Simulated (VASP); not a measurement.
Crystal: TaGaCoPd (a cell with a defect).

```
Co Pd Ga Ta
1.0
    -0.05105    2.93477    3.10217
     2.93558   -0.07749    3.12860
     2.93455    2.96017   -0.07645
Co Pd Ga Ta
1 1 1 1
Direct
  0.25873 0.25160 0.25247
  0.75249 0.77397 0.72563
  0.96484 0.02862 0.99494
  0.48568 0.48751 0.50507
```

Base run:

* Program: VASP 6.6.1
* Functional: r2SCAN
* Potentials or basis: VASP PAW PBE potentials, release 64 (Co, Pd, Ga_d, Ta_pv)
* Cutoff: 520 eV
* k mesh: 5 × 5 × 5, shifted
* Occupations: fermi-dirac, width 0.0137 eV
* Spin: collinear spin, ferromagnetic start
* Starting moments: [3.0, 1.0, 0.0, 0.0] μB
* Hubbard terms: Co d U = 4.87 eV

Its results: pressure 15.8 GPa; largest force 1.801 eV/Å.

Q: The run is repeated on the same cell with these changes: spin from collinear spin, ferromagnetic start to no spin polarisation; further incar settings from ALGO = Normal; EDIFF = 1e-06; NBANDS = 34 to ALGO = Normal; EDIFF = 1e-06; NBANDS = 30. What comes out?

A: Pressure 5.2 GPa; largest force 1.201 eV/Å.

Caveats: the PAW data sets were made with another functional, which shifts forces and pressure a little; the U is typed as a test and isn't derived for this compound; tetrahedron occupations give inexact forces and stress in metals; U without spin polarisation on a metal has little footing (some runs).

Cost: of two timed runs behind this (r2SCAN+U single point; inputs of 4 atoms), the shorter needed 3.2 min of wall time and the longer 16 min, on one MPI rank of Intel Xeon 6975P-C (Granite Rapids) or Intel Xeon Platinum 8375C (Ice Lake). Launch command: `mpirun -np 1 vasp_std > vasp.out`. The hosts were shared, so the times are rough.
